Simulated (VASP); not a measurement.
Ta2N, 9 atoms in the cell. Symmetry: P-31m, No. 162, trigonal system. Conventional cell: a = 5.039 Å, b = 5.039 Å, c = 4.719 Å, α = 90.00°, β = 90.00°, γ = 120.00°. Ta (site symmetry m) has 3 N at 2.04 to 2.06 Å within 2.7 Å. Within 2.7 Å of N (site symmetry 32) lie 6 Ta at 2.06 Å. N (site symmetry -3m) has 6 Ta at 2.04 Å within 2.7 Å. 

| Quantity | Value |
| --- | --- |
| Program | VASP 6.6.1 |
| Task | relaxation of shape and atoms at fixed volume |
| Functional | PBEsol |
| Potentials or basis | VASP PAW PBE potentials, release 64 (Ta_pv, N) |
| Cutoff | 600 eV |
| k mesh | 12 × 12 × 8 |
| Occupations | gaussian, width 0.1 eV |
| Spin | no spin polarisation |
| Dipole correction | no |
| Further INCAR settings | ALGO = Fast; EDIFF = 1e-07; IBRION = 2; EDIFFG = -0.01; NSW = 50; ISIF = 4 |

Potentials or basis: VASP PAW PBE potentials, release 64 (Ta_pv, N).

Command:

```sh
$ cat potpaw_PBE.64/Ta_pv/POTCAR potpaw_PBE.64/N/POTCAR > POTCAR
$ mpirun -np 4 vasp_std > vasp.out
```

Hardware: 4 MPI ranks on Oxide Virtual Turin-like Processor, on a shared host.

Problem. Estimate the wall time of this run.

Solution. Run time: 13 min on 4 MPI ranks on Oxide Virtual Turin-like Processor, with other jobs on the host, peak memory 0.66 GiB a rank. Counts: scf iterations 49, k points 131, ion steps 5.
